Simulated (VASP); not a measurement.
The system is Rb2NaScF6.

```
CELL_PARAMETERS angstrom
0.00000 4.37453 4.37453
4.37453 0.00000 4.37453
4.37453 4.37453 0.00000
ATOMIC_POSITIONS crystal
Rb 0.75000 0.75000 0.75000
Rb 0.25000 0.25000 0.25000
Na 0.50000 0.50000 0.50000
Sc 0.00000 0.00000 0.00000
F 0.76677 0.23323 0.23323
F 0.23323 0.23323 0.76677
F 0.23323 0.76677 0.76677
F 0.23323 0.76677 0.23323
F 0.76677 0.23323 0.76677
F 0.76677 0.76677 0.23323
```

- Program: VASP 6.6.1
- Task: relaxation of cell and atoms
- Functional: r2SCAN
- Potentials or basis: VASP PAW PBE potentials, release 64 (Rb_sv, Na_pv, Sc_sv, F)
- Cutoff: 660 eV
- k mesh: 6 × 6 × 6
- Occupations: gaussian, width 0.02 eV
- Spin: no spin polarisation

At the start: pressure -2.7 GPa; volume 16.74 Å³/atom.

Problem. Where does the relaxation end?

Solution. Over 8 steps the energy falls by 9.6 meV/atom and the volume is 15.70 Å³/atom (-6.2 %); space group Fm-3m (No. 225, to 0.1 Å) before and after.

The path:
```tsv
step	energy change (eV)	largest force (eV/Å)	pressure (GPa)	volume (Å³)
1	0.0000	0.0439	-2.74	167.43
2	-0.0631	0.3430	-0.17	160.58
3	-0.0631	0.3516	-0.10	160.44
4	-0.0897	0.1623	0.01	158.19
5	-0.0958	0.0451	0.10	156.83
6	-0.0961	0.0171	0.13	156.51
7	-0.0961	0.0240	0.12	156.58
8	-0.0961	0.0052	-0.09	157.03
```

Final structure:
```
Rb Na Sc F
1.0
     0.00000    4.28205    4.28205
     4.28205    0.00000    4.28205
     4.28205    4.28205    0.00000
Rb Na Sc F
2 1 1 6
Direct
  0.75000 0.75000 0.75000
  0.25000 0.25000 0.25000
  0.50000 0.50000 0.50000
  0.00000 0.00000 0.00000
  0.76371 0.23629 0.23629
  0.23629 0.23629 0.76371
  0.23629 0.76371 0.76371
  0.23629 0.76371 0.23629
  0.76371 0.23629 0.76371
  0.76371 0.76371 0.23629
```

Caveat: the PAW data sets were made with another functional, which shifts forces and pressure a little.

Timing: the r2SCAN cell relaxation behind this (10 atoms in its input) took 68 min of wall time on one MPI rank of Intel Xeon 6975P-C (Granite Rapids). Launch command: `mpirun -np 1 vasp_std > vasp.out`. The host was shared with other jobs.
